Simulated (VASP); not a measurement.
Set up this calculation in VASP 6.6.1, as the native input.

```yaml
Task: single point
Functional: PBEsol
Potentials_or_basis: VASP PAW PBE potentials, release 64 (Cm, Te)
Cutoff: 520 eV
k_mesh: 6 × 6 × 4
Occupations: gaussian, width 0.05 eV
Spin: collinear spin
Starting_moments: "[7.67, 7.67, 0.0] μB"
Dipole_correction: no
Further_INCAR_settings: ALGO = Normal; EDIFF = 1e-06; NBANDS = 32
```

The structure of Cm2Te lies in POSCAR:

```
Cm2Te
1.0
    3.9386989576      0.0000000000      0.0000000000
   -1.9693494788      3.4110133551      0.0000000000
    0.0000000000      0.0000000000      6.9253617476
Cm Te
2 1
Direct
    0.3333333333      0.6666666667      0.3037704356
    0.6666666667      0.3333333333      0.6962295644
    0.0000000000      0.0000000000      0.0000000000
```

These files were run (other wordings do the same):

INCAR

```
ALGO     = Normal         # electronic algorithm
EDIFF    = 1E-6           # SCF threshold, eV
ENCUT    = 520            # plane-wave cutoff, eV
GGA      = PS             # functional
ISIF     = 2              # what is computed and relaxed
ISMEAR   = 0              # smearing method
ISPIN    = 2              # spin polarisation
LASPH    = T              # aspherical terms in the spheres
LCHARG   = F              # write CHGCAR
LMAXMIX  = 6              # l up to which the mixer works
LORBIT   = 11             # projections on sites
LREAL    = F              # projectors in reciprocal space
LWAVE    = F              # write WAVECAR
MAGMOM   = 7.67 7.67 0    # initial moments
NBANDS   = 32             # bands
NELM     = 150            # most SCF steps
PREC     = Accurate       # precision mode
SIGMA    = 0.05           # smearing width, eV
```

KPOINTS

```
k-points
0
Gamma
  6 6 4
```

Potentials or basis: VASP PAW PBE potentials, release 64 (Cm, Te).

Run with:

```sh
$ cat potpaw_PBE.64/Cm/POTCAR potpaw_PBE.64/Te/POTCAR > POTCAR
$ mpirun -np 1 vasp_std > vasp.out
```

Results of the run:

The pressure is -0.5 GPa, the largest force is 0.055 eV/Å and the net moment is 15.37 μB per cell. The site moments are Cm +7.02; Te -0.03 μB and the valence electrons inside the program's atomic spheres are Cm 16.13; Te 3.51.

Caveat: the magnetic or orbital state may not be the lowest; the PAW data sets were made with another functional, which shifts forces and pressure a little.

Wall time 4.1 min on 1 thread of Intel(R) Xeon(R) Platinum 8488C (Sapphire Rapids), with other jobs on the host, peak memory 0.33 GiB.
